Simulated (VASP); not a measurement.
# MgSe (Fm-3m) in VASP: notebook

The runs below take MgSe through single point, with PBE.

All numbers are computed with VASP 6.6.1; they aren't measurements. Logs are shortened: lines on timing, memory, paths and dates and some standing lists are left out, and cuts for length are marked.

## Step 1: The cell of the first run

Symmetry: Fm-3m, No. 225, cubic system. Conventional cell: a = 5.508 Å, b = 5.508 Å, c = 5.508 Å, α = 90.00°, β = 90.00°, γ = 90.00°. Within 3.6 Å of Mg (site symmetry m-3m) lie 6 Se at 2.75 Å. Within 3.6 Å of Se (site symmetry m-3m) lie 6 Mg at 2.75 Å.

## Step 2: Single point, PBE

The input, INCAR:

```
SYSTEM = MgSe
ALGO = Normal
EDIFF = 1E-6
ENCUT = 600
GGA = PE
GGA_COMPAT = .False.
ISIF = 2
ISMEAR = 0
LASPH = .True.
LCHARG = .False.
LREAL = .False.
LWAVE = .False.
NBANDS = 11
NELM = 120
PREC = Accurate
SIGMA = 0.02
```

The input, KPOINTS:

```
k-points
0
Gamma
  8 8 8
  0 0 0
```

The input, POSCAR:

```
MgSe
1.0
    0.0000000000      2.7537779446      2.7537779446
    2.7537779446      0.0000000000      2.7537779446
    2.7537779446      2.7537779446      0.0000000000
Mg Se
1 1
Direct
    0.5000000000      0.5000000000      0.5000000000
    0.0000000000      0.0000000000      0.0000000000
```

Potentials or basis: VASP PAW PBE potentials, release 64 (Mg, Se).

Launch:

```console
> cat potpaw_PBE.64/Mg/POTCAR potpaw_PBE.64/Se/POTCAR > POTCAR
> mpirun -np 1 vasp_std > vasp.out
```

OUTCAR:

```text
SYSTEM = MgSe
   EDIFF = 1E-6
   ENCUT = 600
   GGA = PE
   ISIF = 2
   ISMEAR = 0
   LASPH = .True.
   LREAL = .False.
   NELM = 120
   PREC = Accurate

 ion  position               nearest neighbor table
   1  0.500  0.500  0.500-   2 2.75   2 2.75   2 2.75   2 2.75   2 2.75   2 2.75
   2  0.000  0.000  0.000-   1 2.75   1 2.75   1 2.75   1 2.75   1 2.75   1 2.75

  LATTYP: Found a face centered cubic cell.
 ALAT       =     5.5075558892

  Lattice vectors:

 A1 = (   0.0000000000,   2.7537779446,   2.7537779446)
 A2 = (   2.7537779446,   0.0000000000,   2.7537779446)
 A3 = (   2.7537779446,   2.7537779446,   0.0000000000)

Analysis of symmetry for initial positions (statically):
=====================================================================
 Subroutine PRICEL returns:
 Original cell was already a primitive cell.

 Routine SETGRP: Setting up the symmetry group for a
 face centered cubic supercell.

 Subroutine GETGRP returns: Found 48 space group operations
 (whereof 48 operations were pure point group operations)
 out of a pool of 48 trial point group operations.

The static configuration has the point symmetry O_h .

Analysis of symmetry for dynamics (positions and initial velocities):
=====================================================================
 Subroutine PRICEL returns:
 Original cell was already a primitive cell.

 Routine SETGRP: Setting up the symmetry group for a
 face centered cubic supercell.

 Subroutine GETGRP returns: Found 48 space group operations
 (whereof 48 operations were pure point group operations)
 out of a pool of 48 trial point group operations.

The dynamic configuration has the point symmetry O_h .

 Subroutine INISYM returns: Found 48 space group operations
 (whereof 48 operations are pure point group operations),
 and found     1 'primitive' translations

----------------------------------------------------------------------------------------

                                     Primitive cell

  volume of cell :      41.7654

  direct lattice vectors                    reciprocal lattice vectors
     0.000000000  2.753777945  2.753777945    -0.181568743  0.181568743  0.181568743
     2.753777945  0.000000000  2.753777945     0.181568743 -0.181568743  0.181568743
     2.753777945  2.753777945  0.000000000     0.181568743  0.181568743 -0.181568743

  length of vectors
     3.894430117  3.894430117  3.894430117     0.314486288  0.314486288  0.314486288

  position of ions in fractional coordinates (direct lattice)
     0.500000000  0.500000000  0.500000000
[... 81 lines left out ...]
   NSW    =      0    number of steps for IOM
   IBRION =     -1    ionic relax: 0-MD 1-quasi-New 2-CG
   NFREE  =      0    steps in history (QN), initial steepest desc. (CG)
   ISIF   =      2    stress and relaxation
   ISYM   =      2    0-nonsym 1-usesym 2-fastsym
   POTIM  = 0.5000    time-step for ionic-motion
   TEBEG  =    0.0;   TEEND  =   0.0 temperature during run
   PSTRESS=    0.0 pullay stress
   NELECT =       8.0000    total number of electrons
   NUPDOWN=      -1.0000    fix difference up-down
   EMIN   =  10.00;   EMAX   =-10.00  energy-range for DOS
   EFERMI =   0.00;   METHOD = LEGACY
   ISMEAR =     0;   SIGMA  =   0.02  broadening in eV -4-tet -1-fermi 0-gaus
   EFERMI_NEDOS =   21; number of points for ismear=-14 and -15
   IALGO  =     38    algorithm
   IMIX   =      4    mixing-type and parameters
     AMIX     =   0.40;   BMIX     =  1.00
     AMIX_MAG =   1.60;   BMIX_MAG =  1.00
  volume/ion in A,a.u.               =      20.88       140.92
  Fermi-wavevector in a.u.,A,eV,Ry     =   0.943697  1.783329 12.116859  0.890564
  Thomas-Fermi vector in A             =   2.071430
   LORBIT       =      0    0 simple, 1 ext, 2 COOP (PROOUT), +10 PAW based schemes
   GGA     = PE    functional components
   LHFCALC =     F    Hartree Fock is set to
   AEXX    =    0.0000 exact exchange contribution
   IVDW    =     0    specifies the selected vdW correction
   LEPSILON=     F    determine dielectric tensor
   LRPA    =     F    only Hartree local field effects (RPA)
 non-spin polarized calculation
 Gauss-broadening in eV      SIGMA  =   0.02
  energy-cutoff  :      600.00
  volume of cell :       41.77
 maximum number of plane-waves:      1411
   NGX = 15   NGY = 15   NGZ = 15

 number of electron       8.0000001 magnetization

 Free energy of the ion-electron system (eV)
  ---------------------------------------------------
  ext. energy  EPLUGINS =         0.00000000
  ---------------------------------------------------
  free energy    TOTEN  =        -7.49048486 eV

  energy without entropy =       -7.49048486  energy(sigma->0) =       -7.49048486

 E-fermi :   3.0533     XC(G=0):  -9.3650

 val. band max:        2.9705277244   @ k =   0.0000   0.0000   0.0000
 cond. band min:       4.7199815428   @ k =   0.5000   0.5000   0.0000
 fundamental gap:      1.7494538184
 Fermi energy:         3.0532520254

 k-point     1 :       0.0000    0.0000    0.0000
  band No.  band energies     occupation
      1      -9.8054      2.00000
      2       2.9705      2.00000
      3       2.9705      2.00000
      4       2.9705      2.00000
      5       5.3633      0.00000
      6      10.3920      0.00000
      7      10.3920      0.00000
      8      10.3920      0.00000
      9      12.8838      0.00000
     10      12.8838      0.00000
     11      13.9109      0.00000
[... 309 lines left out ...]
 k-point    24 :      -0.3750    0.2500    0.1250
  band No.  band energies     occupation
      1      -8.5982      2.00000
      2      -1.3071      2.00000
      3       0.8386      2.00000
      4       1.8130      2.00000
      5       7.6357      0.00000
      6       8.3293      0.00000
      7      10.6228      0.00000
      8      11.8937      0.00000
      9      13.9188      0.00000
     10      14.5025      0.00000
     11      16.9190      0.00000

 [... further k-points ...]
[... 5 lines left out ...]
  --------------------------------------------------------------------------------------
  -------------------------------------------------------------------------------------
  Total       -0.0260730     -0.0260730     -0.0260730      0.0000000      0.0000000      0.0000000
  in kB       -1.0001954     -1.0001954     -1.0001954      0.0000000      0.0000000      0.0000000
  external PRESSURE =      -1.0001954 kB  Pullay stress =       0.0000000 kB

 VOLUME and BASIS-vectors are now :
 -----------------------------------------------------------------------------
  energy-cutoff  :      600.00
  volume of cell :       41.77
      direct lattice vectors                 reciprocal lattice vectors
     0.000000000  2.753777945  2.753777945    -0.181568743  0.181568743  0.181568743
     2.753777945  0.000000000  2.753777945     0.181568743 -0.181568743  0.181568743
     2.753777945  2.753777945  0.000000000     0.181568743  0.181568743 -0.181568743

 POSITION                                       TOTAL-FORCE (eV/Angst)
 -----------------------------------------------------------------------------------
      2.75378      2.75378      2.75378         0.000000      0.000000     -0.000000
      0.00000      0.00000      0.00000        -0.000000     -0.000000      0.000000
 -----------------------------------------------------------------------------------
    total drift:                                0.000000     -0.000000     -0.000000

  FREE ENERGIE OF THE ION-ELECTRON SYSTEM (eV)
  ---------------------------------------------------
  free  energy   TOTEN  =        -7.4904848585 eV

  energy  without entropy=       -7.4904848585  energy(sigma->0) =       -7.49048486
```

Run time: 14 s. Hardware: 1 thread of Intel Xeon 6975P-C (Granite Rapids), shared host; peak memory 0.17 GiB.

What came out:

```
Free energy            : -7.4905 eV
Pressure               : -0.1 GPa
Band gap on the k mesh : 1.75 eV, indirect (least direct gap 2.39 eV)
```

A k mesh can miss the band edges. As with any semilocal functional, this PBE gap is likely too small.

## Step 3: Single point, PBE

The input, INCAR:

```
PREC = Accurate
ENCUT = 600
EDIFF = 1E-6
ISMEAR = 0
SIGMA = 0.02
LREAL = F
LASPH = T
NELM = 120
ALGO = Normal
ISIF = 2
LWAVE = F
LCHARG = T
GGA = PE
LELF = T
LVHAR = T
NBANDS = 11
GGA_COMPAT = F
```

The input, KPOINTS:

```
Automatic mesh
0
Gamma
  8 8 8
```

The input, POSCAR:

```
MgSe
1.0
    0.0000000000      2.7544736794      2.7544736794
    2.7544736794      0.0000000000      2.7544736794
    2.7544736794      2.7544736794      0.0000000000
Mg Se
1 1
Direct
    0.0000000000      0.0000000000      0.0000000000
    0.5000000000      0.5000000000      0.5000000000
```

Potentials or basis: VASP PAW PBE potentials, release 64 (Mg, Se).

Launch:

```console
> cat potpaw_PBE.64/Mg/POTCAR potpaw_PBE.64/Se/POTCAR > POTCAR
> mpirun -np 1 vasp_std > vasp.out
```

OUTCAR:

```text
PREC = Accurate
   ENCUT = 600
   EDIFF = 1E-6
   ISMEAR = 0
   LREAL = F
   LASPH = T
   NELM = 120
   ISIF = 2
   GGA = PE

 ion  position               nearest neighbor table
   1  0.000  0.000  0.000-   2 2.75   2 2.75   2 2.75   2 2.75   2 2.75   2 2.75
   2  0.500  0.500  0.500-   1 2.75   1 2.75   1 2.75   1 2.75   1 2.75   1 2.75

  LATTYP: Found a face centered cubic cell.
 ALAT       =     5.5089473588

  Lattice vectors:

 A1 = (   0.0000000000,   2.7544736794,   2.7544736794)
 A2 = (   2.7544736794,   0.0000000000,   2.7544736794)
 A3 = (   2.7544736794,   2.7544736794,   0.0000000000)

Analysis of symmetry for initial positions (statically):
=====================================================================
 Subroutine PRICEL returns:
 Original cell was already a primitive cell.

 Routine SETGRP: Setting up the symmetry group for a
 face centered cubic supercell.

 Subroutine GETGRP returns: Found 48 space group operations
 (whereof 48 operations were pure point group operations)
 out of a pool of 48 trial point group operations.

The static configuration has the point symmetry O_h .

Analysis of symmetry for dynamics (positions and initial velocities):
[... 165 lines left out ...]

 k-point     1 :       0.0000    0.0000    0.0000
  band No.  band energies     occupation
      1      -9.8076      2.00000
      2       2.9643      2.00000
      3       2.9643      2.00000
      4       2.9643      2.00000
      5       5.3523      0.00000
      6      10.3860      0.00000
      7      10.3860      0.00000
      8      10.3860      0.00000
      9      12.8762      0.00000
     10      12.8762      0.00000
     11      13.9037      0.00000
[... 309 lines left out ...]
 k-point    24 :      -0.3750    0.2500    0.1250
  band No.  band energies     occupation
      1      -8.6024      2.00000
      2      -1.3096      2.00000
      3       0.8347      2.00000
      4       1.8082      2.00000
      5       7.6276      0.00000
      6       8.3216      0.00000
      7      10.6139      0.00000
      8      11.8837      0.00000
      9      13.9096      0.00000
     10      14.4910      0.00000
     11      16.9088      0.00000

 [... further k-points ...]
[... 5 lines left out ...]
  --------------------------------------------------------------------------------------
  -------------------------------------------------------------------------------------
  Total       -0.0380931     -0.0380931     -0.0380931     -0.0000000      0.0000000      0.0000000
  in kB       -1.4601946     -1.4601946     -1.4601946     -0.0000000      0.0000000      0.0000000
  external PRESSURE =      -1.4601946 kB  Pullay stress =       0.0000000 kB

 VOLUME and BASIS-vectors are now :
 -----------------------------------------------------------------------------
  energy-cutoff  :      600.00
  volume of cell :       41.80
      direct lattice vectors                 reciprocal lattice vectors
     0.000000000  2.754473679  2.754473679    -0.181522882  0.181522882  0.181522882
     2.754473679  0.000000000  2.754473679     0.181522882 -0.181522882  0.181522882
     2.754473679  2.754473679  0.000000000     0.181522882  0.181522882 -0.181522882

 POSITION                                       TOTAL-FORCE (eV/Angst)
 -----------------------------------------------------------------------------------
      0.00000      0.00000      0.00000         0.000000     -0.000000     -0.000000
      2.75447      2.75447      2.75447        -0.000000      0.000000      0.000000
 -----------------------------------------------------------------------------------
    total drift:                               -0.000000     -0.000000      0.000000

  FREE ENERGIE OF THE ION-ELECTRON SYSTEM (eV)
  ---------------------------------------------------
  free  energy   TOTEN  =        -7.4904602719 eV

  energy  without entropy=       -7.4904602719  energy(sigma->0) =       -7.49046027
```

OSZICAR:

```text
N       E                     dE             d eps       ncg     rms          rms(c)
DAV:   1     0.274206637253E+02    0.27421E+02   -0.37647E+03   646   0.667E+02
DAV:   2    -0.593494835229E+01   -0.33356E+02   -0.31224E+02   812   0.101E+02
DAV:   3    -0.779294873589E+01   -0.18580E+01   -0.18540E+01   788   0.259E+01
DAV:   4    -0.780314571070E+01   -0.10197E-01   -0.10197E-01   726   0.223E+00
DAV:   5    -0.780320397351E+01   -0.58263E-04   -0.58263E-04   790   0.169E-01    0.294E+00
DAV:   6    -0.753468007447E+01    0.26852E+00   -0.48121E-01   695   0.256E+00    0.184E+00
DAV:   7    -0.749116372230E+01    0.43516E-01   -0.21097E-01   725   0.183E+00    0.932E-01
DAV:   8    -0.749056228060E+01    0.60144E-03   -0.10436E-02   692   0.540E-01    0.254E-01
DAV:   9    -0.749045279187E+01    0.10949E-03   -0.32031E-04   698   0.937E-02    0.122E-01
DAV:  10    -0.749046331513E+01   -0.10523E-04   -0.15323E-04   701   0.525E-02    0.241E-02
DAV:  11    -0.749046005805E+01    0.32571E-05   -0.19928E-05   725   0.179E-02    0.620E-03
DAV:  12    -0.749046027188E+01   -0.21383E-06   -0.71323E-07   418   0.491E-03
   1 F= -.74904603E+01 E0= -.74904603E+01  d E =-.267627E-11
```

stdout:

```text
POSCAR found type information on POSCAR MgSe
 POSCAR found :  2 types and       2 ions
 scaLAPACK will be used
 LDA part: xc-table for (Slater+PW92), standard interpolation
 POSCAR, INCAR and KPOINTS ok, starting setup
 FFT: planning ... GRIDC
 FFT: planning ... GRID_SOFT
 FFT: planning ... GRID
 WAVECAR not read
 entering main loop
```

It took 16 s on 1 thread of Intel Xeon 6975P-C (Granite Rapids), shared host; peak memory 0.17 GiB.

What came out:

| Property | Result |
| --- | --- |
| Free energy | -7.4905 eV |
| Pressure | -0.1 GPa |
| Band gap on the k mesh | 1.75 eV, indirect (least direct gap 2.39 eV) |

A k mesh can miss the band edges. Expect the measured gap to be larger: semilocal functionals such as PBE lack the derivative discontinuity.
